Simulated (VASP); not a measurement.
# Mn (P6_3/mmc) in VASP: relaxation of cell and atoms with PBEsol

Aim: the relaxation of cell and atoms of Mn with PBEsol.

Everything below comes from runs of VASP 6.6.1. Logs are shortened: lines on timing, memory, paths and dates and some standing lists are left out, and cuts for length are marked.

## (1) The cell of the first run

Symmetry: P6_3/mmc, No. 194, hexagonal system. Conventional cell: a = 2.452 Å, b = 2.452 Å, c = 7.930 Å, α = 90.00°, β = 90.00°, γ = 120.00°. Within 3.2 Å of Mn (site symmetry -3m) lie 12 Mn at 2.44 to 2.45 Å. Within 3.2 Å of Mn (site symmetry -6m2) lie 12 Mn at 2.44 to 2.45 Å.

## (2) Relaxation of cell and atoms, PBEsol

Input file INCAR:

```
  PREC = Accurate
  ENCUT = 600
  EDIFF = 1E-6
  ISMEAR = 0
  SIGMA = 0.1
  LREAL = F
  LASPH = T
  NELM = 100
  ALGO = Fast
  ISIF = 3
  LWAVE = F
  LCHARG = F
  GGA = PS
  IBRION = 2
  NSW = 65
  EDIFFG = -0.01
```

Input file KPOINTS:

```
Automatic mesh
0
Gamma
  21 21 5
```

Input file POSCAR:

```
Mn
1.0
    2.4516549690      0.0000000000      0.0000000000
   -1.2258274845      2.1231954845      0.0000000000
    0.0000000000      0.0000000000      7.9297089889
Mn
4
Direct
    0.0000000000      0.0000000000      0.0000000000
    0.3333333333      0.6666666667      0.2500000000
    0.0000000000      0.0000000000      0.5000000000
    0.6666666667      0.3333333333      0.7500000000
```

Potentials or basis: VASP PAW PBE potentials, release 64 (Mn_pv).

Command:

```console
$ cat potpaw_PBE.64/Mn_pv/POTCAR > POTCAR
$ mpirun -np 1 vasp_std > vasp.out
```

OUTCAR:

```text
PREC = Accurate
   ENCUT = 600
   EDIFF = 1E-6
   ISMEAR = 0
   LREAL = F
   LASPH = T
   NELM = 100
   ISIF = 3
   GGA = PS
   IBRION = 2
   NSW = 65
   EDIFFG = -0.01

 ion  position               nearest neighbor table
   1  0.000  0.000  0.000-   2 2.44   4 2.44   4 2.44   2 2.44   4 2.44   2 2.44
   2  0.333  0.667  0.250-   1 2.44   3 2.44   1 2.44   3 2.44   1 2.44   3 2.44
   3  0.000  0.000  0.500-   2 2.44   4 2.44   4 2.44   2 2.44   4 2.44   2 2.44
   4  0.667  0.333  0.750-   1 2.44   3 2.44   1 2.44   3 2.44   1 2.44   3 2.44

  LATTYP: Found a hexagonal cell.
 ALAT       =     2.4516549690
 C/A-ratio  =     3.2344310636

  Lattice vectors:

 A1 = (   2.4516549690,   0.0000000000,   0.0000000000)
 A2 = (  -1.2258274845,   2.1231954845,   0.0000000000)
 A3 = (   0.0000000000,   0.0000000000,   7.9297089889)

Analysis of symmetry for initial positions (statically):
=====================================================================
 Subroutine PRICEL returns:
 Original cell was already a primitive cell.

 Routine SETGRP: Setting up the symmetry group for a
 hexagonal supercell.

 Subroutine GETGRP returns: Found 24 space group operations
 (whereof 12 operations were pure point group operations)
 out of a pool of 24 trial point group operations.

The static configuration has the point symmetry D_3d.
 The point group associated with its full space group is D_6h.

Analysis of symmetry for dynamics (positions and initial velocities):
=====================================================================
 Subroutine PRICEL returns:
 Original cell was already a primitive cell.

 Routine SETGRP: Setting up the symmetry group for a
 hexagonal supercell.

 Subroutine GETGRP returns: Found 24 space group operations
 (whereof 12 operations were pure point group operations)
 out of a pool of 24 trial point group operations.

The dynamic configuration has the point symmetry D_3d.
 The point group associated with its full space group is D_6h.

 Subroutine INISYM returns: Found 24 space group operations
 (whereof 12 operations are pure point group operations),
 and found     1 'primitive' translations

----------------------------------------------------------------------------------------

                                     Primitive cell

  volume of cell :      41.2769

  direct lattice vectors                    reciprocal lattice vectors
     2.451654969  0.000000000  0.000000000     0.407887738  0.235494095  0.000000000
    -1.225827484  2.123195485  0.000000000     0.000000000  0.470988191  0.000000000
     0.000000000  0.000000000  7.929708989     0.000000000  0.000000000  0.126108033

  length of vectors
     2.451654969  2.451654969  7.929708989     0.470988191  0.470988191  0.126108033

  position of ions in fractional coordinates (direct lattice)
     0.000000000  0.000000000  0.000000000
     0.333333333  0.666666667  0.250000000
     0.000000000  0.000000000  0.500000000
     0.666666667  0.333333333  0.750000000

  ion indices of the primitive-cell ions
   primitive index   ion index
                 1           1
                 2           2
                 3           3
                 4           4

----------------------------------------------------------------------------------------

 KPOINTS: Automatic mesh

Automatic generation of k-mesh.
 Grid dimensions read from file:
 generate k-points for:   21   21    5

 Generating k-lattice:

  Cartesian coordinates                     Fractional coordinates (reciprocal lattice)
     0.019423226  0.011214005  0.000000000     0.047619048  0.000000000  0.000000000
     0.000000000  0.022428009  0.000000000     0.000000000  0.047619048  0.000000000
     0.000000000  0.000000000  0.025221607     0.000000000  0.000000000  0.200000000

  Length of vectors
     0.022428009  0.022428009  0.025221607

  Shift w.r.t. Gamma in fractional coordinates (k-lattice)
     0.000000000  0.000000000  0.000000000

 Subroutine IBZKPT returns following result:
 ===========================================

 Found    144 irreducible k-points:

 Following reciprocal coordinates:
            Coordinates               Weight
  0.000000  0.000000  0.000000      1.000000
  0.047619  0.000000  0.000000      6.000000
  0.095238  0.000000  0.000000      6.000000
  0.142857  0.000000  0.000000      6.000000
  0.190476  0.000000  0.000000      6.000000
  0.238095  0.000000  0.000000      6.000000
[... 16 lines left out ...]
  0.142857  0.095238  0.000000     12.000000
  0.190476  0.095238  0.000000     12.000000
 [... further k-points ...]
   k-points           NKPTS =    144   k-points in BZ     NKDIM =    144   number of bands    NBANDS=     31
   number of dos      NEDOS =    301   number of ions     NIONS =      4
   total plane-waves  NPLWV =  25600
   dimension x,y,z NGX =    20 NGY =   20 NGZ =   64
   dimension x,y,z NGXF=    40 NGYF=   40 NGZF=  128
   ions per type =               4
   NGX,Y,Z   is equivalent  to a cutoff of  13.56, 13.56, 13.42 a.u.
   NGXF,Y,Z  is equivalent  to a cutoff of  27.12, 27.12, 26.84 a.u.
 SYSTEM =  unknown system
   PREC   = accura    normal or accurate (medium, high low for compatibility)
   ISTART =      0    job   : 0-new  1-cont  2-samecut
   ICHARG =      2    charge: 1-file 2-atom 10-const
   ISPIN  =      1    spin polarized calculation?
   LNONCOLLINEAR =      F non collinear calculations
   LSORBIT =      F    spin-orbit coupling
   LASPH  =      T    aspherical Exc in radial PAW
   ENCUT  =  600.0 eV  44.10 Ry    6.64 a.u.   4.90  4.90 15.84*2*pi/ulx,y,z
   NELM   =    100;   NELMIN=  2; NELMDL= -5     # of ELM steps
   EDIFF  = 0.1E-05   stopping-criterion for ELM
   LREAL  =      F    real-space projection
   EDIFFG = -.1E-01   stopping-criterion for IOM
   NSW    =     65    number of steps for IOM
   IBRION =      2    ionic relax: 0-MD 1-quasi-New 2-CG
   NFREE  =      1    steps in history (QN), initial steepest desc. (CG)
   ISIF   =      3    stress and relaxation
   ISYM   =      2    0-nonsym 1-usesym 2-fastsym
   POTIM  = 0.5000    time-step for ionic-motion
   TEBEG  =    0.0;   TEEND  =   0.0 temperature during run
   PSTRESS=    0.0 pullay stress
   NELECT =      52.0000    total number of electrons
   NUPDOWN=      -1.0000    fix difference up-down
   EMIN   =  10.00;   EMAX   =-10.00  energy-range for DOS
   EFERMI =   0.00;   METHOD = LEGACY
   ISMEAR =     0;   SIGMA  =   0.10  broadening in eV -4-tet -1-fermi 0-gaus
   EFERMI_NEDOS =   21; number of points for ismear=-14 and -15
   IALGO  =     68    algorithm
   IMIX   =      4    mixing-type and parameters
     AMIX     =   0.40;   BMIX     =  1.00
     AMIX_MAG =   1.60;   BMIX_MAG =  1.00
  volume/ion in A,a.u.               =      10.32        69.64
  Fermi-wavevector in a.u.,A,eV,Ry     =   1.768101  3.341227 42.534280  3.126181
  Thomas-Fermi vector in A             =   2.835355
   LORBIT       =      0    0 simple, 1 ext, 2 COOP (PROOUT), +10 PAW based schemes
   GGA     = PS    functional components
   LHFCALC =     F    Hartree Fock is set to
   AEXX    =    0.0000 exact exchange contribution
   IVDW    =     0    specifies the selected vdW correction
   LEPSILON=     F    determine dielectric tensor
   LRPA    =     F    only Hartree local field effects (RPA)
 conjugate gradient relaxation of ions
 non-spin polarized calculation
 RMM-DIIS sequential band-by-band and
 Gauss-broadening in eV      SIGMA  =   0.10
  energy-cutoff  :      600.00
  volume of cell :       41.28
 maximum number of plane-waves:      1410
 NGX is ok and might be reduce to    20
   NGX =  9   NGY =  9   NGZ = 31

--------------------------------------- Ionic step        1  -------------------------------------------

 number of electron      52.0000006 magnetization

 Free energy of the ion-electron system (eV)
  ---------------------------------------------------
  ext. energy  EPLUGINS =         0.00000000
  ---------------------------------------------------
  free energy    TOTEN  =       -38.84023486 eV

  energy without entropy =      -38.81592021  energy(sigma->0) =      -38.82807754

------------------------ aborting loop because EDIFF is reached ----------------------------------------

  FORCE on cell =-STRESS in cart. coord.  units (eV):
  Direction    XX          YY          ZZ          XY          YZ          ZX
  --------------------------------------------------------------------------------------
  -------------------------------------------------------------------------------------
  Total        0.0417090      0.0417090     -0.2267261      0.0000000      0.0000000      0.0000000
  in kB        1.6189519      1.6189519     -8.8004620      0.0000000      0.0000000      0.0000000
  external PRESSURE =      -1.8541860 kB  Pullay stress =       0.0000000 kB
[... 137 lines left out ...]
  energy  without entropy=      -38.8158078650  energy(sigma->0) =      -38.82810173

--------------------------------------- Ionic step        5  -------------------------------------------

 number of electron      52.0000000 magnetization

 Free energy of the ion-electron system (eV)
  ---------------------------------------------------
  ext. energy  EPLUGINS =         0.00000000
  ---------------------------------------------------
  free energy    TOTEN  =       -38.84048719 eV

  energy without entropy =      -38.81600295  energy(sigma->0) =      -38.82824507

 E-fermi :  10.8594     XC(G=0): -14.4405

 val. band max:       10.8592227677   @ k =   0.3333   0.0476   0.0000
 cond. band min:      10.8601039033   @ k =   0.1429   0.0476   0.2000
 fundamental gap:      0.0008811356
 Fermi energy:        10.8594479385

 k-point     1 :       0.0000    0.0000    0.0000
  band No.  band energies     occupation
      1     -37.4257      2.00000
      2     -37.0221      2.00000
      3     -36.9405      2.00000
      4     -36.6445      2.00000
      5     -36.6445      2.00000
      6     -36.5886      2.00000
[... 805 lines left out ...]
     30      11.4957      0.00000
     31      11.8319      0.00000

 [... further k-points ...]
[... 5 lines left out ...]
  --------------------------------------------------------------------------------------
  -------------------------------------------------------------------------------------
  Total       -0.0127441     -0.0127441     -0.0015101      0.0000000     -0.0000000      0.0000000
  in kB       -0.4949224     -0.4949224     -0.0586437      0.0000000     -0.0000000      0.0000000
  external PRESSURE =      -0.3494961 kB  Pullay stress =       0.0000000 kB
[... 19 lines left out ...]
  FREE ENERGIE OF THE ION-ELECTRON SYSTEM (eV)
  ---------------------------------------------------
  free  energy   TOTEN  =       -38.8404871850 eV

  energy  without entropy=      -38.8160029524  energy(sigma->0) =      -38.82824507

 reached required accuracy - stopping structural energy minimisation
```

It took 12 min on 1 thread of Intel Xeon Platinum 8259CL at 2.50GHz (Skylake/Cascade Lake), shared host; peak memory 0.29 GiB.

Results:

- Free energy: -38.8405 eV
- Relaxed volume: 10.31 Å³/atom
- Relaxed cell: a = 2.454 Å, b = 2.454 Å, c = 7.913 Å, α = 90.00°, β = 90.00°, γ = 120.00°
- Space group after relaxing (to 0.05 Å): P6_3/mmc (No. 194)
- Energy gained by relaxing: 0.1 meV/atom
- Ionic steps: 5
- Pressure after relaxing: 0.0 GPa
- Band gap on the k mesh: zero (band 26 reaches 12.18 eV, above the bottom of band 27 at 9.95 eV)

Step by step:
```csv
step,energy change (eV),largest force (eV/Å),pressure (GPa),volume (Å³)
1,0.0000,0.0000,-0.19,41.28
2,-0.0002,0.0000,0.34,41.21
3,-0.0002,0.0000,0.27,41.23
4,-0.0002,0.0000,-0.52,41.30
5,-0.0003,0.0000,-0.03,41.26
```

Final structure:
```
CELL_PARAMETERS angstrom
2.45354 0.00000 0.00000
-1.22677 2.12483 0.00000
0.00000 0.00000 7.91347
ATOMIC_POSITIONS crystal
Mn 0.00000 0.00000 0.00000
Mn 0.33333 0.66667 0.25000
Mn 0.00000 0.00000 0.50000
Mn 0.66667 0.33333 0.75000
```

Caveat: the PAW data sets were made with another functional, which shifts forces and pressure a little; the run has no spin polarisation.
